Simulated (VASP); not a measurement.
# CdSiN2 (P-4m2) in VASP: a series of runs

CdSiN2 is run at these levels: PBE; tasks: single point.

Program: VASP 6.6.1. These are calculated values, not measurements. Logs are shortened: lines on timing, memory, paths and dates and some standing lists are left out, and cuts for length are marked.

### Step 1. The cell of the first run

It takes space group P-4m2 (No. 115, tetragonal). Conventional cell: a = 3.034 Å, b = 3.034 Å, c = 5.110 Å, α = 90.00°, β = 90.00°, γ = 90.00°. Within 2.9 Å of Cd (site symmetry -4m2) lie 4 N at 2.23 Å. N (site symmetry 2mm) has 2 Si at 1.77 Å and 2 Cd at 2.23 Å within 2.4 Å. Within 2.4 Å of Si (site symmetry -4m2) lie 4 N at 1.77 Å.

### Step 2. Single point, PBE

The input, INCAR:

```
PREC = Accurate
ENCUT = 600
EDIFF = 1E-6
ISMEAR = -5
SIGMA = 0.1
LREAL = F
LASPH = T
NELM = 120
ALGO = Normal
ISIF = 2
LWAVE = F
LCHARG = F
GGA = PE
NBANDS = 21
GGA_COMPAT = F
```

The input, KPOINTS:

```
regular mesh
0
Gamma
  6 6 4
```

The input, POSCAR:

```
CdSiN2
1.0
    3.0339884445      0.0000000000      0.0000000000
    0.0000000000      3.0339884445      0.0000000000
    0.0000000000      0.0000000000      5.1102333328
Cd N Si
1 2 1
Direct
    0.0000000000      0.0000000000      0.0000000000
    0.0000000000      0.5000000000      0.3197391373
    0.5000000000      0.0000000000      0.6802608627
    0.5000000000      0.5000000000      0.5000000000
```

Potentials or basis: VASP PAW PBE potentials, release 64 (Cd, N, Si).

On the command line:

```sh
> cat potpaw_PBE.64/Cd/POTCAR potpaw_PBE.64/N/POTCAR potpaw_PBE.64/Si/POTCAR > POTCAR
> mpirun -np 1 vasp_std > vasp.out
```

OUTCAR:

```text
PREC = Accurate
   ENCUT = 600
   EDIFF = 1E-6
   ISMEAR = -5
   LREAL = F
   LASPH = T
   NELM = 120
   ISIF = 2
   GGA = PE

 ion  position               nearest neighbor table
   1  0.000  0.000  0.000-   2 2.23   3 2.23   2 2.23   3 2.23   4 3.34   4 3.34   4 3.34   4 3.34
                             4 3.34   4 3.34   4 3.34   4 3.34
   2  0.000  0.500  0.320-   4 1.77   4 1.77   1 2.23   1 2.23
   3  0.500  0.000  0.680-   4 1.77   4 1.77   1 2.23   1 2.23
   4  0.500  0.500  0.500-   2 1.77   3 1.77   3 1.77   2 1.77   1 3.34   1 3.34   1 3.34   1 3.34
                             1 3.34   1 3.34   1 3.34   1 3.34

  LATTYP: Found a simple tetragonal cell.
 ALAT       =     3.0339884445
 C/A-ratio  =     1.6843285419

  Lattice vectors:

 A1 = (   3.0339884445,   0.0000000000,   0.0000000000)
 A2 = (   0.0000000000,   3.0339884445,   0.0000000000)
 A3 = (   0.0000000000,   0.0000000000,   5.1102333328)

Analysis of symmetry for initial positions (statically):
=====================================================================
 Subroutine PRICEL returns:
 Original cell was already a primitive cell.

 Routine SETGRP: Setting up the symmetry group for a
 simple tetragonal supercell.

 Subroutine GETGRP returns: Found  8 space group operations
 (whereof  8 operations were pure point group operations)
 out of a pool of 16 trial point group operations.

The static configuration has the point symmetry D_2d.

Analysis of symmetry for dynamics (positions and initial velocities):
=====================================================================
 Subroutine PRICEL returns:
 Original cell was already a primitive cell.

 Routine SETGRP: Setting up the symmetry group for a
 simple tetragonal supercell.

 Subroutine GETGRP returns: Found  8 space group operations
 (whereof  8 operations were pure point group operations)
 out of a pool of 16 trial point group operations.

The dynamic configuration has the point symmetry D_2d.

 Subroutine INISYM returns: Found  8 space group operations
 (whereof  8 operations are pure point group operations),
 and found     1 'primitive' translations

----------------------------------------------------------------------------------------

                                     Primitive cell

  volume of cell :      47.0401

  direct lattice vectors                    reciprocal lattice vectors
     3.033988444  0.000000000  0.000000000     0.329599146  0.000000000  0.000000000
     0.000000000  3.033988444  0.000000000     0.000000000  0.329599146  0.000000000
     0.000000000  0.000000000  5.110233333     0.000000000  0.000000000  0.195685781

  length of vectors
     3.033988444  3.033988444  5.110233333     0.329599146  0.329599146  0.195685781

  position of ions in fractional coordinates (direct lattice)
     0.000000000  0.000000000  0.000000000
     0.000000000  0.500000000  0.319739137
     0.500000000  0.000000000  0.680260863
     0.500000000  0.500000000  0.500000000

  ion indices of the primitive-cell ions
   primitive index   ion index
                 1           1
                 2           2
                 3           3
                 4           4

----------------------------------------------------------------------------------------

 KPOINTS: regular mesh

Automatic generation of k-mesh.
 Grid dimensions read from file:
 generate k-points for:    6    6    4

 Generating k-lattice:

  Cartesian coordinates                     Fractional coordinates (reciprocal lattice)
     0.054933191  0.000000000  0.000000000     0.166666667  0.000000000  0.000000000
     0.000000000  0.054933191  0.000000000     0.000000000  0.166666667  0.000000000
     0.000000000  0.000000000  0.048921445     0.000000000  0.000000000  0.250000000

  Length of vectors
     0.054933191  0.054933191  0.048921445

  Shift w.r.t. Gamma in fractional coordinates (k-lattice)
     0.000000000  0.000000000  0.000000000

 TETIRR: Found    216 inequivalent tetrahedra from      864

 Subroutine IBZKPT returns following result:
 ===========================================

 Found     30 irreducible k-points:

 Following reciprocal coordinates:
            Coordinates               Weight
  0.000000  0.000000  0.000000      1.000000
  0.166667  0.000000  0.000000      4.000000
  0.333333  0.000000  0.000000      4.000000
  0.500000  0.000000  0.000000      2.000000
  0.166667  0.166667  0.000000      4.000000
  0.333333  0.166667  0.000000      8.000000
[... 16 lines left out ...]
  0.333333  0.000000  0.500000      4.000000
  0.500000  0.000000  0.500000      2.000000
 [... further k-points ...]
   k-points           NKPTS =     30   k-points in BZ     NKDIM =     30   number of bands    NBANDS=     21
   number of dos      NEDOS =    301   number of ions     NIONS =      4
   total plane-waves  NPLWV =  24192
   dimension x,y,z NGX =    24 NGY =   24 NGZ =   42
   dimension x,y,z NGXF=    48 NGYF=   48 NGZF=   84
   ions per type =               1   2   1
   NGX,Y,Z   is equivalent  to a cutoff of  13.15, 13.15, 13.66 a.u.
   NGXF,Y,Z  is equivalent  to a cutoff of  26.30, 26.30, 27.33 a.u.
 SYSTEM =  unknown system
   PREC   = accura    normal or accurate (medium, high low for compatibility)
   ISTART =      0    job   : 0-new  1-cont  2-samecut
   ICHARG =      2    charge: 1-file 2-atom 10-const
   ISPIN  =      1    spin polarized calculation?
   LNONCOLLINEAR =      F non collinear calculations
   LSORBIT =      F    spin-orbit coupling
   LASPH  =      T    aspherical Exc in radial PAW
   ENCUT  =  600.0 eV  44.10 Ry    6.64 a.u.   6.06  6.06 10.21*2*pi/ulx,y,z
   NELM   =    120;   NELMIN=  2; NELMDL= -5     # of ELM steps
   EDIFF  = 0.1E-05   stopping-criterion for ELM
   LREAL  =      F    real-space projection
   EDIFFG = 0.1E-04   stopping-criterion for IOM
   NSW    =      0    number of steps for IOM
   IBRION =     -1    ionic relax: 0-MD 1-quasi-New 2-CG
   NFREE  =      0    steps in history (QN), initial steepest desc. (CG)
   ISIF   =      2    stress and relaxation
   ISYM   =      2    0-nonsym 1-usesym 2-fastsym
   POTIM  = 0.5000    time-step for ionic-motion
   TEBEG  =    0.0;   TEEND  =   0.0 temperature during run
   PSTRESS=    0.0 pullay stress
   NELECT =      26.0000    total number of electrons
   NUPDOWN=      -1.0000    fix difference up-down
   EMIN   =  10.00;   EMAX   =-10.00  energy-range for DOS
   EFERMI =   0.00;   METHOD = LEGACY
   ISMEAR =    -5;   SIGMA  =   0.10  broadening in eV -4-tet -1-fermi 0-gaus
   EFERMI_NEDOS =   21; number of points for ismear=-14 and -15
   IALGO  =     38    algorithm
   IMIX   =      4    mixing-type and parameters
     AMIX     =   0.40;   BMIX     =  1.00
     AMIX_MAG =   1.60;   BMIX_MAG =  1.00
  volume/ion in A,a.u.               =      11.76        79.36
  Fermi-wavevector in a.u.,A,eV,Ry     =   1.343517  2.538879 24.559023  1.805037
  Thomas-Fermi vector in A             =   2.471584
   LORBIT       =      0    0 simple, 1 ext, 2 COOP (PROOUT), +10 PAW based schemes
   GGA     = PE    functional components
   LHFCALC =     F    Hartree Fock is set to
   AEXX    =    0.0000 exact exchange contribution
   IVDW    =     0    specifies the selected vdW correction
   LEPSILON=     F    determine dielectric tensor
   LRPA    =     F    only Hartree local field effects (RPA)
 non-spin polarized calculation
 Fermi weights with tetrahedron method with Bloechl corrections
  energy-cutoff  :      600.00
  volume of cell :       47.04
 maximum number of plane-waves:      1600
   NGX = 13   NGY = 13   NGZ = 21

 number of electron      25.9999999 magnetization

 Free energy of the ion-electron system (eV)
  ---------------------------------------------------
  ext. energy  EPLUGINS =         0.00000000
  ---------------------------------------------------
  free energy    TOTEN  =       -24.28633599 eV

  energy without entropy =      -24.28633599  energy(sigma->0) =      -24.28633599

 E-fermi :   5.2656     XC(G=0): -11.4386

 val. band max:        5.2453328433   @ k =   0.5000   0.0000   0.5000
 cond. band min:       6.4256614120   @ k =   0.0000   0.0000   0.0000
 fundamental gap:      1.1803285687
 Fermi energy:         5.2655743001

 k-point     1 :       0.0000    0.0000    0.0000
  band No.  band energies     occupation
      1     -11.7481      2.00000
      2      -8.7669      2.00000
      3      -3.3227      2.00000
      4      -2.9875      2.00000
      5      -2.4155      2.00000
      6      -2.4155      2.00000
[... 13 lines left out ...]
     20      16.3429      0.00000
     21      18.9915      0.00000

 k-point     2 :       0.1667    0.0000    0.0000
  band No.  band energies     occupation
      1     -11.4609      2.00000
      2      -8.7616      2.00000
      3      -3.2478      2.00000
      4      -2.7926      2.00000
      5      -2.6030      2.00000
      6      -2.3891      2.00000
[... 13 lines left out ...]
     20      16.3847      0.00000
     21      18.6667      0.00000

 k-point     3 :       0.3333    0.0000    0.0000
  band No.  band energies     occupation
      1     -10.6871      2.00000
      2      -8.9142      2.00000
      3      -3.4970      2.00000
      4      -3.1852      2.00000
      5      -2.3937      2.00000
      6      -2.3286      2.00000
[... 13 lines left out ...]
     20      16.2382      0.00000
     21      19.2657      0.00000
[... 457 lines left out ...]
 k-point    23 :       0.3333    0.0000    0.5000
  band No.  band energies     occupation
      1     -10.5809      2.00000
      2      -9.0378      2.00000
      3      -3.3162      2.00000
      4      -2.8515      2.00000
      5      -2.4826      2.00000
      6      -2.3986      2.00000
[... 13 lines left out ...]
     20      17.2710      0.00000
     21      18.1121      0.00000

 k-point    24 :       0.5000    0.0000    0.5000
  band No.  band energies     occupation
      1      -9.9654      2.00000
      2      -9.2728      2.00000
      3      -3.1640      2.00000
      4      -2.9198      2.00000
      5      -2.6579      2.00000
      6      -2.4925      2.00000
[... 13 lines left out ...]
     20      17.4695      0.00000
     21      17.7347      0.00000

 [... further k-points ...]

------------------------ aborting loop because EDIFF is reached ----------------------------------------

  FORCE on cell =-STRESS in cart. coord.  units (eV):
  Direction    XX          YY          ZZ          XY          YZ          ZX
  --------------------------------------------------------------------------------------
  -------------------------------------------------------------------------------------
  Total        1.5020287      1.5020287      1.5225734      0.0000000      0.0000000     -0.0000000
  in kB       51.1587875     51.1587875     51.8585336      0.0000000      0.0000000     -0.0000000
  external PRESSURE =      51.3920362 kB  Pullay stress =       0.0000000 kB

 VOLUME and BASIS-vectors are now :
 -----------------------------------------------------------------------------
  energy-cutoff  :      600.00
  volume of cell :       47.04
      direct lattice vectors                 reciprocal lattice vectors
     3.033988444  0.000000000  0.000000000     0.329599146  0.000000000  0.000000000
     0.000000000  3.033988444  0.000000000     0.000000000  0.329599146  0.000000000
     0.000000000  0.000000000  5.110233333     0.000000000  0.000000000  0.195685781

 POSITION                                       TOTAL-FORCE (eV/Angst)
 -----------------------------------------------------------------------------------
      0.00000      0.00000      0.00000         0.000000     -0.000000      0.000000
      0.00000      1.51699      1.63394         0.000000     -0.000000      0.021103
      1.51699      0.00000      3.47629         0.000000     -0.000000     -0.021103
      1.51699      1.51699      2.55512         0.000000      0.000000      0.000000
 -----------------------------------------------------------------------------------
    total drift:                                0.000000      0.000000     -0.000000

  FREE ENERGIE OF THE ION-ELECTRON SYSTEM (eV)
  ---------------------------------------------------
  free  energy   TOTEN  =       -24.2863359872 eV

  energy  without entropy=      -24.2863359872  energy(sigma->0) =      -24.28633599
```

It took 18 s on 1 thread of Intel Xeon (Emerald Rapids), shared host; peak memory 0.19 GiB.

What came out:

```
Free energy            : -24.2863 eV
Pressure               : 5.1 GPa
Largest force          : 0.021 eV/Å
Band gap on the k mesh : 1.18 eV (least direct gap 1.22 eV)
```

Forces on the atoms (eV/Å):
```
Cd   0.000  0.000  0.000
N    0.000  0.000  0.021
N    0.000  0.000 -0.021
Si   0.000  0.000  0.000
```

Caveat: the cell stands under pressure. A k mesh can miss the band edges.

### Step 3. Single point, PBE

Edit INCAR of step 2 so:

```diff
@@ -3,4 +3,4 @@
 EDIFF = 1E-6
-ISMEAR = -5
-SIGMA = 0.1
+ISMEAR = 0
+SIGMA = 0.01
 LREAL = F
```

KPOINTS is that of step 2.

POSCAR is that of step 2.

Potentials or basis: VASP PAW PBE potentials, release 64 (Cd, N, Si).

On the command line:

```sh
> cat potpaw_PBE.64/Cd/POTCAR potpaw_PBE.64/N/POTCAR potpaw_PBE.64/Si/POTCAR > POTCAR
> mpirun -np 1 vasp_std > vasp.out
```

Run time: 18 s. Hardware: 1 thread of Intel Xeon 8481C, shared host; peak memory 0.18 GiB.

The run converged. Its results:

| Property | Result |
| --- | --- |
| Free energy | -24.2863 eV |
| Pressure | 5.1 GPa |
| Largest force | 0.021 eV/Å |
| Band gap on the k mesh | 1.18 eV (least direct gap 1.22 eV) |

Forces on the atoms (eV/Å):
```
Cd   0.000  0.000  0.000
N    0.000  0.000  0.021
N    0.000  0.000 -0.021
Si   0.000  0.000  0.000
```

Levels at points of the mesh, in eV from the valence-band top:
```
           k point  band 11  band 12  band 13  band 14  band 15  band 16
(0.00, 0.00, 0.00)    -2.51    -0.04    -0.04     1.18     4.35     6.29
(0.50, 0.00, 0.00)    -3.21    -3.09    -0.10     4.10     5.29     5.40
(0.50, 0.50, 0.00)    -2.50    -2.50    -1.67     2.89     2.89     6.61
(0.00, 0.00, 0.50)    -3.61    -0.47    -0.47     3.67     4.06     4.22
(0.50, 0.00, 0.50)    -1.88    -1.40     0.00     3.22     3.98     6.18
(0.50, 0.50, 0.50)    -3.41    -3.41    -1.83     5.55     5.55     7.51
```

Caveat: the cell stands under pressure.

### Step 4. Single point, PBE

The input, INCAR:

```
SYSTEM = CdSiN2
PREC = Accurate
ENCUT = 600
EDIFF = 1E-6
ISMEAR = 0
SIGMA = 0.01
LREAL = .FALSE.
LASPH = .TRUE.
NELM = 120
ALGO = Normal
ISIF = 2
LWAVE = .FALSE.
LCHARG = .FALSE.
GGA = PE
NBANDS = 21
GGA_COMPAT = .FALSE.
```

The input, KPOINTS:

```
Automatic mesh
0
G
  8 8 1
  0 0 0
```

POSCAR is that of step 3.

Potentials or basis: VASP PAW PBE potentials, release 64 (Cd, N, Si).

On the command line:

```sh
> cat potpaw_PBE.64/Cd/POTCAR potpaw_PBE.64/N/POTCAR potpaw_PBE.64/Si/POTCAR > POTCAR
> mpirun -np 1 vasp_std > vasp.out
```

OUTCAR:

```text
SYSTEM = CdSiN2
   PREC = Accurate
   ENCUT = 600
   EDIFF = 1E-6
   ISMEAR = 0
   LREAL = .FALSE.
   LASPH = .TRUE.
   NELM = 120
   ISIF = 2
   GGA = PE

 ion  position               nearest neighbor table
   1  0.000  0.000  0.000-   2 2.23   3 2.23   2 2.23   3 2.23   4 3.34   4 3.34   4 3.34   4 3.34
                             4 3.34   4 3.34   4 3.34   4 3.34
   2  0.000  0.500  0.320-   4 1.77   4 1.77   1 2.23   1 2.23
   3  0.500  0.000  0.680-   4 1.77   4 1.77   1 2.23   1 2.23
   4  0.500  0.500  0.500-   2 1.77   3 1.77   3 1.77   2 1.77   1 3.34   1 3.34   1 3.34   1 3.34
                             1 3.34   1 3.34   1 3.34   1 3.34
[... 551 lines left out ...]
  -------------------------------------------------------------------------------------
  Total        0.7258792      0.7258792      2.5813850      0.0000000      0.0000000      0.0000000
  in kB       24.7232972     24.7232972     87.9214380      0.0000000      0.0000000      0.0000000
  external PRESSURE =      45.7893441 kB  Pullay stress =       0.0000000 kB

 VOLUME and BASIS-vectors are now :
 -----------------------------------------------------------------------------
  energy-cutoff  :      600.00
  volume of cell :       47.04
      direct lattice vectors                 reciprocal lattice vectors
     3.033988444  0.000000000  0.000000000     0.329599146  0.000000000  0.000000000
     0.000000000  3.033988444  0.000000000     0.000000000  0.329599146  0.000000000
     0.000000000  0.000000000  5.110233333     0.000000000  0.000000000  0.195685781

 POSITION                                       TOTAL-FORCE (eV/Angst)
 -----------------------------------------------------------------------------------
      0.00000      0.00000      0.00000         0.000000      0.000000      0.000000
      0.00000      1.51699      1.63394         0.000000      0.000000      0.002483
      1.51699      0.00000      3.47629        -0.000000      0.000000     -0.002483
      1.51699      1.51699      2.55512         0.000000     -0.000000      0.000000
 -----------------------------------------------------------------------------------
    total drift:                                0.000000      0.000000      0.000000

  FREE ENERGIE OF THE ION-ELECTRON SYSTEM (eV)
  ---------------------------------------------------
  free  energy   TOTEN  =       -24.5457562074 eV

  energy  without entropy=      -24.5457562074  energy(sigma->0) =      -24.54575621
```

Run time: 31 s. Hardware: 1 thread of Intel Xeon 8481C, shared host; peak memory 0.17 GiB.

What came out:

```yaml
Free_energy: -24.5458 eV
Pressure: 4.6 GPa
Band_gap_on_the_k_mesh: 1.30 eV
```

Forces on the atoms (eV/Å):
```
Cd   0.000  0.000  0.000
N    0.000  0.000  0.002
N    0.000  0.000 -0.002
Si   0.000  0.000  0.000
```

Caveat: the k points lie up to 1.23 Å⁻¹ apart, too coarse for converged energies, forces and pressures.

### Step 5. Summary

| k mesh | smearing | gap on the mesh (eV) | pressure (GPa) | largest force (eV/Å) |
| --- | --- | --- | --- | --- |
| 6 × 6 × 4 | tetrahedron | 1.18 | 5.1 | 0.02 |
| 6 × 6 × 4 | gaussian 0.01 eV | 1.18 | 5.1 | 0.02 |
| 8 × 8 × 1 | gaussian 0.01 eV | 1.30 | 4.6 | - |

Alike in all rows: task single point; level PBE; potentials or basis VASP PAW PBE potentials, release 64 (Cd, N, Si); no spin polarisation; cell as given; cutoff (eV) 600.

Caveats: some runs use coarse meshes; the cell stands under pressure (at least some runs).

Total energies depend on the potentials used, so only differences within one code and one set of settings carry meaning.
